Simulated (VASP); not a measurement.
# Cs2NdSe (P4/nmm) in VASP: relaxation of cell and atoms with PBE

Aim: the relaxation of cell and atoms of Cs2NdSe with PBE.

All numbers are computed with VASP 6.6.1; they aren't measurements. Logs are shortened: lines on timing, memory, paths and dates and some standing lists are left out, and cuts for length are marked.

**1. The cell of the first run**

The structure is tetragonal, space group P4/nmm (No. 129). The conventional cell has a = 5.794 Å, b = 5.794 Å, c = 16.310 Å, α = 90.00°, β = 90.00°, γ = 90.00°. Within 5.4 Å of Cs (site symmetry -4m2) lie 8 Cs at 4.10 to 5.32 Å. Within 5.5 Å of Cs (site symmetry 4mm) lie 5 Nd at 4.19 to 5.19 Å and 4 Se at 4.69 Å and 4 Cs at 5.32 Å. Nd (site symmetry 4mm) has 4 Se at 2.94 Å within 3.9 Å. Within 3.9 Å of Se (site symmetry -4m2) lie 4 Nd at 2.94 Å.

The cell was built from a structure type or drawn by symmetry, and may not be a known phase.

**2. Relaxation of cell and atoms, PBE**

File INCAR:

```
SYSTEM = Cs2NdSe
PREC = Accurate
ENCUT = 500
EDIFF = 1E-7
ISMEAR = 0
SIGMA = 0.1
LREAL = .FALSE.
LASPH = .TRUE.
NELM = 200
ALGO = Normal
ISIF = 3
LWAVE = .FALSE.
LCHARG = .FALSE.
GGA = PE
IBRION = 2
NSW = 100
EDIFFG = -0.01
GGA_COMPAT = .FALSE.
NELMIN = 4
LMAXMIX = 6
KPAR = 4
```

File KPOINTS:

```
Automatic mesh
0
G
  8 8 4
  0 0 0
```

File POSCAR:

```
Cs2NdSe
1.0
    5.7942844756      0.0000000000      0.0000000000
    0.0000000000      5.7942844756      0.0000000000
    0.0000000000      0.0000000000     16.3099455505
Cs Nd Se
4 2 2
Direct
    0.5000000000      0.5000000000      0.0000000000
    0.0000000000      0.0000000000      0.0000000000
    0.0000000000      0.5000000000      0.2735284754
    0.5000000000      0.0000000000      0.7264715246
    0.0000000000      0.5000000000      0.5306633692
    0.5000000000      0.0000000000      0.4693366308
    0.5000000000      0.5000000000      0.5000000000
    0.0000000000      0.0000000000      0.5000000000
```

Potentials or basis: VASP PAW PBE potentials, release 64 (Cs_sv, Nd_3, Se), 4f in core.

Command:

```console
$ cat potpaw_PBE.64/Cs_sv/POTCAR potpaw_PBE.64/Nd_3/POTCAR potpaw_PBE.64/Se/POTCAR > POTCAR
$ mpirun -np 4 vasp_std > vasp.out
```

OUTCAR:

```text
SYSTEM = Cs2NdSe
   PREC = Accurate
   ENCUT = 500
   EDIFF = 1E-7
   ISMEAR = 0
   LREAL = .FALSE.
   LASPH = .TRUE.
   NELM = 200
   ISIF = 3
   GGA = PE
   IBRION = 2
   NSW = 100
   EDIFFG = -0.01
   NELMIN = 4

 ion  position               nearest neighbor table
   1  0.500  0.500  0.000-
   2  0.000  0.000  0.000-
   3  0.000  0.500  0.274-
   4  0.500  0.000  0.726-
   5  0.000  0.500  0.531-   7 2.94   8 2.94   8 2.94   7 2.94
   6  0.500  0.000  0.469-   7 2.94   8 2.94   7 2.94   8 2.94
   7  0.500  0.500  0.500-   5 2.94   6 2.94   6 2.94   5 2.94
   8  0.000  0.000  0.500-   5 2.94   6 2.94   5 2.94   6 2.94

  LATTYP: Found a simple tetragonal cell.
 ALAT       =     5.7942844756
 C/A-ratio  =     2.8148334137

  Lattice vectors:

 A1 = (   5.7942844756,   0.0000000000,   0.0000000000)
 A2 = (   0.0000000000,   5.7942844756,   0.0000000000)
 A3 = (   0.0000000000,   0.0000000000,  16.3099455505)

Analysis of symmetry for initial positions (statically):
=====================================================================
 Subroutine PRICEL returns:
 Original cell was already a primitive cell.

 Routine SETGRP: Setting up the symmetry group for a
 simple tetragonal supercell.

 Subroutine GETGRP returns: Found 16 space group operations
 (whereof  8 operations were pure point group operations)
 out of a pool of 16 trial point group operations.

The static configuration has the point symmetry D_2d.
 The point group associated with its full space group is D_4h.

Analysis of symmetry for dynamics (positions and initial velocities):
=====================================================================
 Subroutine PRICEL returns:
 Original cell was already a primitive cell.

 Routine SETGRP: Setting up the symmetry group for a
 simple tetragonal supercell.

 Subroutine GETGRP returns: Found 16 space group operations
 (whereof  8 operations were pure point group operations)
 out of a pool of 16 trial point group operations.

The dynamic configuration has the point symmetry D_2d.
 The point group associated with its full space group is D_4h.

 Subroutine INISYM returns: Found 16 space group operations
 (whereof  8 operations are pure point group operations),
 and found     1 'primitive' translations

----------------------------------------------------------------------------------------

                                     Primitive cell

  volume of cell :     547.5858

  direct lattice vectors                    reciprocal lattice vectors
     5.794284476  0.000000000  0.000000000     0.172583863  0.000000000  0.000000000
     0.000000000  5.794284476  0.000000000     0.000000000  0.172583863  0.000000000
     0.000000000  0.000000000 16.309945551     0.000000000  0.000000000  0.061312283

  length of vectors
     5.794284476  5.794284476 16.309945551     0.172583863  0.172583863  0.061312283

  position of ions in fractional coordinates (direct lattice)
     0.500000000  0.500000000  0.000000000
     0.000000000  0.000000000  0.000000000
     0.000000000  0.500000000  0.273528475
     0.500000000  0.000000000  0.726471525
     0.000000000  0.500000000  0.530663369
     0.500000000  0.000000000  0.469336631
     0.500000000  0.500000000  0.500000000
     0.000000000  0.000000000  0.500000000

  ion indices of the primitive-cell ions
   primitive index   ion index
                 1           1
                 2           2
                 3           3
                 4           4
                 5           5
                 6           6
                 7           7
                 8           8

----------------------------------------------------------------------------------------

 KPOINTS: Automatic mesh

Automatic generation of k-mesh.
 Grid dimensions read from file:
 generate k-points for:    8    8    4

 Generating k-lattice:

  Cartesian coordinates                     Fractional coordinates (reciprocal lattice)
     0.021572983  0.000000000  0.000000000     0.125000000  0.000000000  0.000000000
     0.000000000  0.021572983  0.000000000     0.000000000  0.125000000  0.000000000
     0.000000000  0.000000000  0.015328071     0.000000000  0.000000000  0.250000000

  Length of vectors
     0.021572983  0.021572983  0.015328071

  Shift w.r.t. Gamma in fractional coordinates (k-lattice)
     0.000000000  0.000000000  0.000000000

 Subroutine IBZKPT returns following result:
 ===========================================

 Found     45 irreducible k-points:

 Following reciprocal coordinates:
            Coordinates               Weight
  0.000000  0.000000  0.000000      1.000000
  0.125000  0.000000  0.000000      4.000000
  0.250000  0.000000  0.000000      4.000000
  0.375000  0.000000  0.000000      4.000000
  0.500000  0.000000  0.000000      2.000000
  0.125000  0.125000  0.000000      4.000000
[... 16 lines left out ...]
  0.375000  0.125000  0.250000     16.000000
  0.500000  0.125000  0.250000      8.000000
 [... further k-points ...]
   k-points           NKPTS =     45   k-points in BZ     NKDIM =     45   number of bands    NBANDS=     42
   number of dos      NEDOS =    301   number of ions     NIONS =      8
   total plane-waves  NPLWV = 211680
   dimension x,y,z NGX =    42 NGY =   42 NGZ =  120
   dimension x,y,z NGXF=    84 NGYF=   84 NGZF=  240
   ions per type =               4   2   2
   NGX,Y,Z   is equivalent  to a cutoff of  12.05, 12.05, 12.23 a.u.
   NGXF,Y,Z  is equivalent  to a cutoff of  24.10, 24.10, 24.46 a.u.
 SYSTEM =  Cs2NdSe
   PREC   = accura    normal or accurate (medium, high low for compatibility)
   ISTART =      0    job   : 0-new  1-cont  2-samecut
   ICHARG =      2    charge: 1-file 2-atom 10-const
   ISPIN  =      1    spin polarized calculation?
   LNONCOLLINEAR =      F non collinear calculations
   LSORBIT =      F    spin-orbit coupling
   LASPH  =      T    aspherical Exc in radial PAW
   ENCUT  =  500.0 eV  36.75 Ry    6.06 a.u.  10.56 10.56 29.74*2*pi/ulx,y,z
   NELM   =    200;   NELMIN=  4; NELMDL= -5     # of ELM steps
   EDIFF  = 0.1E-06   stopping-criterion for ELM
   LREAL  =      F    real-space projection
   EDIFFG = -.1E-01   stopping-criterion for IOM
   NSW    =    100    number of steps for IOM
   IBRION =      2    ionic relax: 0-MD 1-quasi-New 2-CG
   NFREE  =      1    steps in history (QN), initial steepest desc. (CG)
   ISIF   =      3    stress and relaxation
   ISYM   =      2    0-nonsym 1-usesym 2-fastsym
   POTIM  = 0.5000    time-step for ionic-motion
   TEBEG  =    0.0;   TEEND  =   0.0 temperature during run
   PSTRESS=    0.0 pullay stress
   NELECT =      70.0000    total number of electrons
   NUPDOWN=      -1.0000    fix difference up-down
   EMIN   =  10.00;   EMAX   =-10.00  energy-range for DOS
   EFERMI =   0.00;   METHOD = LEGACY
   ISMEAR =     0;   SIGMA  =   0.10  broadening in eV -4-tet -1-fermi 0-gaus
   EFERMI_NEDOS =   21; number of points for ismear=-14 and -15
   IALGO  =     38    algorithm
   IMIX   =      4    mixing-type and parameters
     AMIX     =   0.40;   BMIX     =  1.00
     AMIX_MAG =   1.60;   BMIX_MAG =  1.00
  volume/ion in A,a.u.               =      68.45       461.91
  Fermi-wavevector in a.u.,A,eV,Ry     =   0.824689  1.558436  9.253482  0.680112
  Thomas-Fermi vector in A             =   1.936417
   LORBIT       =      0    0 simple, 1 ext, 2 COOP (PROOUT), +10 PAW based schemes
   GGA     = PE    functional components
   LHFCALC =     F    Hartree Fock is set to
   AEXX    =    0.0000 exact exchange contribution
   IVDW    =     0    specifies the selected vdW correction
   LEPSILON=     F    determine dielectric tensor
   LRPA    =     F    only Hartree local field effects (RPA)
 conjugate gradient relaxation of ions
 non-spin polarized calculation
 Gauss-broadening in eV      SIGMA  =   0.10
  energy-cutoff  :      500.00
  volume of cell :      547.59
 maximum number of plane-waves:     13956
   NGX = 21   NGY = 21   NGZ = 59

--------------------------------------- Ionic step        1  -------------------------------------------

 number of electron      69.9999994 magnetization

 Free energy of the ion-electron system (eV)
  ---------------------------------------------------
  ext. energy  EPLUGINS =         0.00000000
  ---------------------------------------------------
  free energy    TOTEN  =       -24.13215307 eV

  energy without entropy =      -24.07815346  energy(sigma->0) =      -24.10515326

------------------------ aborting loop because EDIFF is reached ----------------------------------------

  FORCE on cell =-STRESS in cart. coord.  units (eV):
  Direction    XX          YY          ZZ          XY          YZ          ZX
  --------------------------------------------------------------------------------------
  -------------------------------------------------------------------------------------
  Total       -0.0297629     -0.0297629      0.1778573      0.0000000      0.0000000      0.0000000
  in kB       -0.0870830     -0.0870830      0.5203914      0.0000000      0.0000000      0.0000000
  external PRESSURE =       0.1154085 kB  Pullay stress =       0.0000000 kB
[... 107 lines left out ...]
  FREE ENERGIE OF THE ION-ELECTRON SYSTEM (eV)
  ---------------------------------------------------
  free  energy   TOTEN  =       -24.1331801988 eV

  energy  without entropy=      -24.0795768464  energy(sigma->0) =      -24.10637852

[... ionic steps 4 to 9 ...]

--------------------------------------- Ionic step       10  -------------------------------------------

 number of electron      69.9999995 magnetization

------------------------ aborting loop because EDIFF is reached ----------------------------------------
[... 79 lines left out ...]
--------------------------------------- Ionic step       12  -------------------------------------------

 number of electron      69.9999994 magnetization

 Free energy of the ion-electron system (eV)
  ---------------------------------------------------
  ext. energy  EPLUGINS =         0.00000000
  ---------------------------------------------------
  free energy    TOTEN  =       -24.13409972 eV

  energy without entropy =      -24.08076978  energy(sigma->0) =      -24.10743475

 E-fermi :   1.4045     XC(G=0):  -6.4162

 val. band max:        1.3985596486   @ k =   0.3750   0.3750   0.2500
 cond. band min:       1.4070305394   @ k =   0.2500   0.2500   0.5000
 fundamental gap:      0.0084708908
 Fermi energy:         1.4045446732

 k-point     1 :       0.0000    0.0000    0.0000
  band No.  band energies     occupation
      1     -37.8402      2.00000
      2     -37.8238      2.00000
      3     -22.7267      2.00000
      4     -22.5776      2.00000
      5     -22.2248      2.00000
      6     -22.2247      2.00000
[... 1069 lines left out ...]
     41       2.4707      0.00000
     42       2.4707      0.00000

 [... further k-points ...]

------------------------ aborting loop because EDIFF is reached ----------------------------------------

  FORCE on cell =-STRESS in cart. coord.  units (eV):
  Direction    XX          YY          ZZ          XY          YZ          ZX
  --------------------------------------------------------------------------------------
  -------------------------------------------------------------------------------------
  Total        0.0650955      0.0650955      0.0023282      0.0000000      0.0000000      0.0000000
  in kB        0.1898889      0.1898889      0.0067915      0.0000000      0.0000000      0.0000000
  external PRESSURE =       0.1288565 kB  Pullay stress =       0.0000000 kB
[... 23 lines left out ...]
  FREE ENERGIE OF THE ION-ELECTRON SYSTEM (eV)
  ---------------------------------------------------
  free  energy   TOTEN  =       -24.1340997249 eV

  energy  without entropy=      -24.0807697825  energy(sigma->0) =      -24.10743475

 reached required accuracy - stopping structural energy minimisation
```

It took 19 min on 4 MPI ranks of Intel Xeon 6975P-C (Granite Rapids), shared host; peak memory 1.1 GiB.

What came out:

```
Free energy                           : -24.1341 eV
Relaxed volume                        : 68.65 Å³/atom
Relaxed cell                          : a = 5.782 Å, b = 5.782 Å, c = 16.428 Å, α = 90.00°, β = 90.00°, γ = 90.00°
Space group after relaxing (to 0.1 Å) : P4/nmm (No. 129)
Energy gained by relaxing             : 0.2 meV/atom
Ionic steps                           : 12
Pressure after relaxing               : 0.0 GPa
Largest force after relaxing          : 0.004 eV/Å
Band gap on the k mesh                : zero (bands 35 and 36 overlap by 1.06 eV)
```

Forces on the atoms (eV/Å):
```
Cs   0.000  0.000  0.000
Cs   0.000  0.000  0.000
Cs   0.000  0.000  0.004
Cs   0.000  0.000 -0.004
Nd   0.000  0.000  0.004
Nd   0.000  0.000 -0.004
Se   0.000  0.000  0.000
Se   0.000  0.000  0.000
```

The path:
```csv
step,energy change (eV),largest force (eV/Å),pressure (GPa),volume (Å³)
1,0.0000,0.0384,0.01,547.59
2,-0.0003,0.0333,0.01,547.98
3,-0.0010,0.0180,0.00,549.15
4,-0.0011,0.0248,-0.01,551.47
5,-0.0013,0.0217,0.00,550.42
6,-0.0014,0.0199,0.00,550.19
7,-0.0016,0.0144,0.02,549.50
8,-0.0016,0.0135,0.05,548.14
9,-0.0017,0.0102,0.03,548.76
10,-0.0017,0.0096,0.03,548.81
11,-0.0018,0.0077,0.02,548.95
12,-0.0019,0.0038,0.01,549.24
```

Final structure:
```
CELL_PARAMETERS angstrom
5.78222 0.00000 0.00000
0.00000 5.78222 0.00000
0.00000 0.00000 16.42754
ATOMIC_POSITIONS crystal
Cs 0.50000 0.50000 0.00000
Cs 0.00000 0.00000 0.00000
Cs 0.00000 0.50000 0.27540
Cs 0.50000 0.00000 0.72460
Nd 0.00000 0.50000 0.53203
Nd 0.50000 0.00000 0.46797
Se 0.50000 0.50000 0.50000
Se 0.00000 0.00000 0.50000
```

Caveat: spin-orbit coupling is left out, which moves the levels of the heavy elements; the 4f electrons are frozen in the core, so they carry no moment and show no levels; the run has no spin polarisation.
